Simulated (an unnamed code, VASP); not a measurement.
# Two plane-wave programs on Sr

Contents of INCAR:

```
SYSTEM = Sr
PREC = Accurate
ENCUT = 600
EDIFF = 1E-7
ISMEAR = 0
SIGMA = 0.1
LREAL = .False.
LASPH = .True.
NELM = 60
ALGO = Fast
ISIF = 3
LWAVE = .False.
LCHARG = .False.
GGA = PE
IBRION = 2
NSW = 80
EDIFFG = -0.01
```

File KPOINTS:

```
regular mesh
0
Gamma
  12 12 12
  0 0 0
```

POSCAR

```
Sr
1.0
    0.0000000000      2.9942053360      2.9942053360
    2.9942053360      0.0000000000      2.9942053360
    2.9942053360      2.9942053360      0.0000000000
Sr
1
Direct
    0.0000000000      0.0000000000      0.0000000000
```

Input for the unnamed code:

```yaml
crystal:
  lattice:
    - [0.0, 2.994205336, 2.994205336]
    - [2.994205336, 0.0, 2.994205336]
    - [2.994205336, 2.994205336, 0.0]
  atoms:
    - { symbol: Sr, position: [0.0, 0.0, 0.0] }
basis:
  ecutwfc: 420
kpoints:
  mp_grid: { grid: [12, 12, 12] }
hamiltonian:
  xc: pbe
scf:
  occupations: { method: gaussian, width: 0.1 }
output:
  forces: true
  stress: true
  eigenvalues: true
relax:
  adjacent_minimum: "off"
  f_tol: 0.01
  max_steps: 60
  cell: { stress_tol: 0.1 }
```

Alike in both runs: task relaxation of cell and atoms; functional PBE; k mesh 12 × 12 × 12; occupations gaussian, width 0.1 eV; no spin polarisation.

|  | VASP | unnamed code |
| --- | --- | --- |
| version | VASP 6.6.1 | unnamed code |
| potentials or method | VASP PAW PBE potentials, release 64 (Sr_sv) | scalar-relativistic, plane waves, PAW |
| plane-wave cutoff (eV) | 600 | 420 |
| valence electrons in the cell | 10 | 10 |

|  | VASP | unnamed code | unnamed code less VASP |
| --- | --- | --- | --- |
| gap on the k mesh at the Fermi level, each at its own relaxed structure (eV) | none | none | - |
| relaxed volume (Å³/atom) | 54.75 | 54.71 | -0.040 |
| relaxed length of the cell vector where the two differ most in proportion (Å) | 4.262 | 4.261 | -0.0010 |

A gap of «none» marks a metal or a gap that the smearing closes.

Run times:

- unnamed code: 21 s of wall time on 1 thread of an Intel Xeon at 2.5 GHz (Skylake/Cascade Lake), started by `dft run input.yaml --threads 1 --pin off --max-ram 2560MiB --backend cpu --events-out ev --progress --plain --runs-dir out`.

Each run was timed once on a host shared with other jobs, which can slow it. The unnamed code's time covers its whole relaxation, of 4 steps. The unnamed code was a development build. These times show the scale of the cost.
